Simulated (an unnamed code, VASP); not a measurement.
# Two plane-wave programs on Ta

File INCAR:

```
SYSTEM = Ta
PREC = Accurate
ENCUT = 520
EDIFF = 1E-7
ISMEAR = 0
SIGMA = 0.1
LREAL = .False.
LASPH = .True.
NELM = 100
ALGO = Fast
ISIF = 2
LWAVE = .False.
LCHARG = .False.
GGA = PE
NBANDS = 18
```

Contents of KPOINTS:

```
Automatic mesh
0
Gamma
  15 15 8
  0 0 0
```

File POSCAR:

```
Ta
1.0
    3.0612557115      0.0000000000      0.0000000000
   -1.5306278557      2.6511252136      0.0000000000
    0.0000000000      0.0000000000      5.2978589988
Ta
2
Direct
    0.6666666700      0.3333333300      0.7500000000
    0.3333333300      0.6666666700      0.2500000000
```

Input for the unnamed code:

```yaml
crystal:
  lattice:
    - [3.0612557115, 0.0, 0.0]
    - [-1.5306278557, 2.6511252136, 0.0]
    - [0.0, 0.0, 5.2978589988]
  atoms:
    - { symbol: Ta, position: [0.66666667, 0.33333333, 0.75] }
    - { symbol: Ta, position: [0.33333333, 0.66666667, 0.25] }
basis:
  ecutwfc: 420
kpoints:
  mp_grid: { grid: [15, 15, 8] }
hamiltonian:
  xc: pbe
scf:
  occupations: { method: gaussian, width: 0.1 }
output:
  forces: true
  stress: true
  eigenvalues: true
  populations: true
```

Alike in both runs: task single point; functional PBE; k mesh 15 × 15 × 8; occupations gaussian, width 0.1 eV; no spin polarisation.

|  | VASP | unnamed code |
| --- | --- | --- |
| version | VASP 6.6.1 | unnamed code |
| potentials or method | VASP PAW PBE potentials, release 64 (Ta_pv) | scalar-relativistic, plane waves, PAW |
| plane-wave cutoff (eV) | 520 | 420 |
| valence electrons in the cell | 22 | 26 |

The unnamed code gave:

```
gap on the k mesh at the Fermi level (eV)                     : none
pressure (GPa)                                                : -20.2
traceless stress, the component that is largest in VASP (GPa) : 3.28
```

Q: What did VASP give for the same quantities?

A: gap on the k mesh at the Fermi level (eV): none; pressure (GPa): -20.2; traceless stress, the component that is largest in VASP (GPa): 3.31.

A gap of «none» marks a metal or a gap that the smearing closes. The functional is the same, so the differences come from potentials, cutoffs and numerics. VASP's potentials hold 22 valence electrons a cell and the unnamed code's 26, so a difference there can come from the potentials and not from the codes.

Spin-orbit coupling is off throughout.
